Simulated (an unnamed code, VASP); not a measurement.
## Au: VASP beside the unnamed code

```
Au
1.0
     0.00000    2.07919    2.07919
     2.07919    0.00000    2.07919
     2.07919    2.07919    0.00000
Au
1
Direct
  0.00000 0.00000 0.00000
```

Alike in both runs: functional PBE; k mesh 16 × 16 × 16; occupations methfessel-paxton of order 1, width 0.1 eV; no spin polarisation.

The unnamed code relaxed the structure, and its values are those at the end. VASP's run is a single point on that final structure, the one shown.

```csv
,VASP,unnamed code
version,VASP 6.6.1,unnamed code
potentials or method,"VASP PAW PBE potentials, release 64 (Au)",plane-wave PAW DFT
plane-wave cutoff (eV),500,420
valence electrons in the cell,11,19
```

|  | VASP | unnamed code | unnamed code less VASP |
| --- | --- | --- | --- |
| pressure (GPa) | -0.3 | 0.0 | +0.23 |

The functional is the same, so the differences come from potentials, cutoffs and numerics. VASP's potentials hold 11 valence electrons a cell and the unnamed code's 19, so a difference there can come from the potentials and not from the codes.

Spin-orbit coupling is off throughout.

Cost of the runs:

- unnamed code: 1.9 s of wall time on 4 threads of an AMD EPYC 7R13 (Zen 3), started by `dft run input.yaml --threads 4 --pin off --max-ram 61235MiB --backend cpu --events-out ev --progress --plain --runs-dir out`.

Each time is that of a single run on a host shared with other jobs, which can slow it. The unnamed code's time covers its whole relaxation, of 4 steps. The unnamed code was a development build.
